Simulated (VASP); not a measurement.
# TaS2 in VASP: further runs

TaS2 is run at these levels: PBE+D3(BJ); tasks: single point.

Everything below comes from runs of VASP 6.6.1. Logs are shortened: lines on timing, memory, paths and dates and some standing lists are left out, and cuts for length are marked.

## Step 1: The cell of the first run

The cell holds a slab with vacuum, 3 atoms: a = 3.299 Å, b = 3.299 Å, c = 32.180 Å, α = 90.00°, β = 90.00°, γ = 120.00°.

## Step 2: Single point, PBE+D3(BJ)

INCAR

```
PREC = Accurate ; ENCUT = 400
EDIFF = 1E-6 ; ISMEAR = 0
SIGMA = 0.1 ; LREAL = F
LASPH = T ; NELM = 120
ALGO = Normal ; ISIF = 2
LWAVE = F ; LCHARG = T
LDIPOL = T ; IDIPOL = 3
DIPOL = 0.5 0.5 0.500 ; GGA = PE
IVDW = 12 ; LELF = T
LVHAR = T ; LVACPOTAV = T
NBANDS = 18 ; GGA_COMPAT = F
NELMDL = -8
```

KPOINTS

```
regular mesh
0
Gamma
  15 15 1
```

POSCAR

```
TaS2
1.0
    3.2990000000      0.0000000000      0.0000000000
   -1.6495000000      2.8570178071      0.0000000000
    0.0000000000      0.0000000000     32.1803051422
S Ta
2 1
Direct
    0.6666666667      0.3333333333      0.4504044479
    0.3333333333      0.6666666667      0.5495955521
    0.0000000000      0.0000000000      0.5000000000
```

Potentials or basis: VASP PAW PBE potentials, release 64 (S, Ta_pv).

Launch:

```
$ cat potpaw_PBE.64/S/POTCAR potpaw_PBE.64/Ta_pv/POTCAR > POTCAR
$ mpirun -np 1 vasp_std > vasp.out
```

OUTCAR:

```text
PREC = Accurate
   ENCUT = 400
   EDIFF = 1E-6
   ISMEAR = 0
   LREAL = F
   LASPH = T
   NELM = 120
   ISIF = 2
   GGA = PE
   IVDW = 12
   NELMDL = -8
 IVDW          = 12

 ion  position               nearest neighbor table
   1  0.667  0.333  0.450-   3 2.48   3 2.48   3 2.48
   2  0.333  0.667  0.550-   3 2.48   3 2.48   3 2.48
   3  0.000  0.000  0.500-   1 2.48   2 2.48   1 2.48   2 2.48   1 2.48   2 2.48

  LATTYP: Found a hexagonal cell.
 ALAT       =     3.2990000000
 C/A-ratio  =     9.7545635472

  Lattice vectors:

 A1 = (   3.2990000000,   0.0000000000,   0.0000000000)
 A2 = (  -1.6495000000,   2.8570178071,   0.0000000000)
 A3 = (   0.0000000000,   0.0000000000,  32.1803051422)

Analysis of symmetry for initial positions (statically):
=====================================================================
 Subroutine PRICEL returns:
 Original cell was already a primitive cell.

 Routine SETGRP: Setting up the symmetry group for a
 hexagonal supercell.

 Subroutine GETGRP returns: Found 12 space group operations
 (whereof 12 operations were pure point group operations)
 out of a pool of 24 trial point group operations.

The static configuration has the point symmetry D_3d.

Analysis of symmetry for dynamics (positions and initial velocities):
=====================================================================
 Subroutine PRICEL returns:
 Original cell was already a primitive cell.

 Routine SETGRP: Setting up the symmetry group for a
 hexagonal supercell.

 Subroutine GETGRP returns: Found 12 space group operations
 (whereof 12 operations were pure point group operations)
 out of a pool of 24 trial point group operations.

The dynamic configuration has the point symmetry D_3d.

 Subroutine INISYM returns: Found 12 space group operations
 (whereof 12 operations are pure point group operations),
 and found     1 'primitive' translations

----------------------------------------------------------------------------------------

                                     Primitive cell

  volume of cell :     303.3091

  direct lattice vectors                    reciprocal lattice vectors
     3.299000000  0.000000000  0.000000000     0.303122158  0.175007660  0.000000000
    -1.649500000  2.857017807  0.000000000     0.000000000  0.350015319  0.000000000
     0.000000000  0.000000000 32.180305142     0.000000000  0.000000000  0.031074907
[... 90 lines left out ...]
   IBRION =     -1    ionic relax: 0-MD 1-quasi-New 2-CG
   NFREE  =      0    steps in history (QN), initial steepest desc. (CG)
   ISIF   =      2    stress and relaxation
   ISYM   =      2    0-nonsym 1-usesym 2-fastsym
   POTIM  = 0.5000    time-step for ionic-motion
   TEBEG  =    0.0;   TEEND  =   0.0 temperature during run
   PSTRESS=    0.0 pullay stress
   NELECT =      23.0000    total number of electrons
   NUPDOWN=      -1.0000    fix difference up-down
   EMIN   =  10.00;   EMAX   =-10.00  energy-range for DOS
   EFERMI =   0.00;   METHOD = LEGACY
   ISMEAR =     0;   SIGMA  =   0.10  broadening in eV -4-tet -1-fermi 0-gaus
   EFERMI_NEDOS =   21; number of points for ismear=-14 and -15
   IALGO  =     38    algorithm
   IMIX   =      4    mixing-type and parameters
     AMIX     =   0.40;   BMIX     =  1.00
     AMIX_MAG =   1.60;   BMIX_MAG =  1.00
  volume/ion in A,a.u.               =     101.10       682.28
  Fermi-wavevector in a.u.,A,eV,Ry     =   0.692929  1.309447  6.532852  0.480151
  Thomas-Fermi vector in A             =   1.775000
   LORBIT       =      0    0 simple, 1 ext, 2 COOP (PROOUT), +10 PAW based schemes
   GGA     = PE    functional components
   LHFCALC =     F    Hartree Fock is set to
   AEXX    =    0.0000 exact exchange contribution
   IVDW    =    12    specifies the selected vdW correction
   LEPSILON=     F    determine dielectric tensor
   LRPA    =     F    only Hartree local field effects (RPA)
 non-spin polarized calculation
 Gauss-broadening in eV      SIGMA  =   0.10
  energy-cutoff  :      400.00
  volume of cell :      303.31
 maximum number of plane-waves:      5625
 NGX is ok and might be reduce to    24

 number of electron      22.9999999 magnetization

 dipolmoment           0.000000      0.000000     -0.000000 electrons x Angstroem

 Free energy of the ion-electron system (eV)
  ---------------------------------------------------
  ext. energy  EPLUGINS =         0.00000000
  ---------------------------------------------------
  free energy    TOTEN  =       -23.09780157 eV

  energy without entropy =      -23.09095636  energy(sigma->0) =      -23.09437897

 E-fermi :  -3.0915     XC(G=0):  -2.3395

 val. band max:       -3.1766354426   @ k =   0.3333   0.1333   0.0000
 cond. band min:      -3.0500988994   @ k =   0.2667   0.1333   0.0000
 fundamental gap:      0.1265365432
 Fermi energy:        -3.0914987171

 k-point     1 :       0.0000    0.0000    0.0000
  band No.  band energies     occupation
      1     -38.3014      2.00000
      2     -38.2474      2.00000
      3     -38.2474      2.00000
      4     -17.7204      2.00000
      5     -16.3625      2.00000
      6      -9.3814      2.00000
[... 481 lines left out ...]
      5     -15.5463      2.00000
      6      -9.1912      2.00000
[... 10 lines left out ...]
     17       3.4303      0.00000
     18       3.7048      0.00000

 [... further k-points ...]

------------------------ aborting loop because EDIFF is reached ----------------------------------------

 vacuum level on the upper side and lower side of the slab       (xc-potential included)        -0.134        -0.134

 Edisp (eV)   -0.87025

 E8    (eV) :    -0.3976

  FORCE on cell =-STRESS in cart. coord.  units (eV):
  Direction    XX          YY          ZZ          XY          YZ          ZX
  --------------------------------------------------------------------------------------
  -------------------------------------------------------------------------------------
  Total       0.30258     0.30258    -1.79583     0.00000    -0.00000    -0.00000
  in kB       1.59833     1.59833    -9.48616     0.00000    -0.00000    -0.00000
  external pressure =       -2.10 kB  Pullay stress =        0.00 kB

 VOLUME and BASIS-vectors are now :
 -----------------------------------------------------------------------------
  energy-cutoff  :      400.00
  volume of cell :      303.31
      direct lattice vectors                 reciprocal lattice vectors
     3.299000000  0.000000000  0.000000000     0.303122158  0.175007660  0.000000000
    -1.649500000  2.857017807  0.000000000     0.000000000  0.350015319  0.000000000
     0.000000000  0.000000000 32.180305142     0.000000000  0.000000000  0.031074907

 POSITION                                       TOTAL-FORCE (eV/Angst)
 -----------------------------------------------------------------------------------
      1.64950      0.95234     14.49415         0.000000     -0.000000      0.554081
     -0.00000      1.90468     17.68615        -0.000000      0.000000     -0.554081
      0.00000      0.00000     16.09015        -0.000000      0.000000      0.000000
 -----------------------------------------------------------------------------------
    total drift:                                0.000000     -0.000000      0.000000

  FREE ENERGIE OF THE ION-ELECTRON SYSTEM (eV)
  ---------------------------------------------------
  free  energy   TOTEN  =       -23.9680495067 eV

  energy  without entropy=      -23.9612042948  energy(sigma->0) =      -23.96462690

 vacuum level on the upper side and lower side of the slab         2.003         2.003
```

Wall time 3.5 min (1 thread of Intel Xeon 8481C, shared host); peak memory 0.39 GiB.

What came out:

```yaml
Free_energy: -23.9680 eV
Largest_force: 0.554 eV/Å
Band_gap_on_the_k_mesh: zero (an odd number of electrons rules out a gap without spin polarisation)
Dispersion_energy_per_atom: -0.290 eV
Work_function_of_the_upper_face: 5.09 eV
Work_function_of_the_lower_face: 5.09 eV
```

Forces on the atoms (eV/Å):
```
S    0.000  0.000  0.554
S    0.000  0.000 -0.554
Ta   0.000  0.000  0.000
```

Caveat: spin-orbit coupling is left out, which moves the levels of the heavy elements; an odd number of electrons without spin polarisation forces a metal; a magnetic or distorted state may lie lower.

## Step 3: Single point, PBE+D3(BJ)

This run uses another cell than the first one.

INCAR

```
SYSTEM = TaS2
ALGO     = Normal         ! electronic algorithm
DIPOL    = 0.5 0.5 0.500
EDIFF    = 1E-6           ! SCF threshold, eV
ENCUT    = 400            ! plane-wave cutoff, eV
GGA      = PE             ! functional
GGA_COMPAT= .False.      
IDIPOL   = 3            
ISIF     = 2              ! what is computed and relaxed
ISMEAR   = 0              ! smearing method
IVDW     = 12             ! dispersion correction
LASPH    = .True.         ! aspherical terms in the spheres
LCHARG   = .False.        ! write CHGCAR
LDIPOL   = .True.       
LREAL    = .False.        ! projectors in reciprocal space
LWAVE    = .False.        ! write WAVECAR
NBANDS   = 18             ! bands
NELM     = 120            ! most SCF steps
NELMDL   = -8           
PREC     = Accurate       ! precision mode
SIGMA    = 0.1            ! smearing width, eV
```

KPOINTS

```
k-points
0
Gamma
  15 15 1
  0 0 0
```

POSCAR

```
TaS2
1.0
    3.3440000000      0.0000000000      0.0000000000
   -1.6720000000      2.8959889503      0.0000000000
    0.0000000000      0.0000000000     32.1803051422
S Ta
2 1
Direct
    0.6666666667      0.3333333333      0.4520669555
    0.3333333333      0.6666666667      0.5479330445
    0.0000000000      0.0000000000      0.5000000000
```

Potentials or basis: VASP PAW PBE potentials, release 64 (S, Ta_pv).

Launch:

```
$ cat potpaw_PBE.64/S/POTCAR potpaw_PBE.64/Ta_pv/POTCAR > POTCAR
$ mpirun -np 1 vasp_std > vasp.out
```

Wall time 2.9 min (1 thread of Intel Xeon 8481C, shared host); peak memory 0.39 GiB.

Results (log left out):

- Free energy: -24.0018 eV
- Band gap on the k mesh: zero (an odd number of electrons rules out a gap without spin polarisation)
- Dispersion energy per atom: -0.285 eV

Levels at points of the mesh, in eV from the Fermi level:
```csv
k point,band 8,band 9,band 10,band 11,band 12,band 13,band 14,band 15
"(0.00, 0.00, 0.00)",-3.75,-2.65,-0.66,-0.66,0.17,0.17,0.36,4.03
```

Caveat: spin-orbit coupling is left out, which moves the levels of the heavy elements; an odd number of electrons without spin polarisation forces a metal; a magnetic or distorted state may lie lower.

(Continued in part 2 of 2.)

The gap in the log of VASP goes by the Fermi energy; the results here count the filled bands.